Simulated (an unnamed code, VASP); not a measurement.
## One calculation of Cu3O2, two programs

```
Cu O
1.0
     3.63317    0.00000    0.00000
    -1.81659    3.14642    0.00000
     0.00000    0.00000    4.50638
Cu O
3 2
Cartesian
  1.8166 1.0488 1.0918
  1.8166 1.0488 3.4146
  0.0000 0.0000 2.2532
  0.0000 0.0000 0.0000
  0.0000 2.0976 2.2532
```

Change from the starting cell: species swapped into the Co3Ge2 type (P-6m2, No. 187).

Alike in both runs: task single point; functional PBE; k mesh 6 × 6 × 4; occupations gaussian, width 0.1 eV; collinear spin.

```csv
,VASP,unnamed code
version,VASP 6.6.1,unnamed code
potentials or method,"VASP PAW PBE potentials, release 64 (Cu, O)","scalar-relativistic, plane waves, PAW"
plane-wave cutoff (eV),520,420
valence electrons in the cell,45,69
```

The unnamed code gave:

- gap on the k mesh at the Fermi level (eV): none
- pressure (GPa): 10.7
- traceless stress, the component that is largest in VASP (GPa): 12.03
- rms of the force components (eV/Å): 0.166
- net moment per atom (μB): 0.16
- size of the moment on the site where the two differ most (μB): 0.18

Problem. What did VASP give for the same quantities?

Solution. gap on the k mesh at the Fermi level (eV): none; pressure (GPa): 10.7; traceless stress, the component that is largest in VASP (GPa): 12.19; rms of the force components (eV/Å): 0.169; net moment per atom (μB): 0.15; size of the moment on the site where the two differ most (μB): 0.17.

Site moments also hang on the region over which each program counts them. Atom by atom the forces differ by 0.003 eV/Å (rms over components). A gap of «none» marks a metal or a gap that the smearing closes. With one functional, cell and mesh, what is left measures potentials, basis and numerics. VASP's potentials hold 45 valence electrons a cell and the unnamed code's 69, so a difference there can come from the potentials and not from the codes.

How long it took:

- unnamed code: 18 s of wall time on 1 thread of an Arm Neoverse V2, started by `dft run input.yaml --threads 1 --pin off --max-ram 2560MiB --backend cpu --events-out ev --progress --plain --runs-dir out`.

Each run was timed once on a shared host, so it is rough. A time includes anything else that the run computed. The unnamed code was a development build.
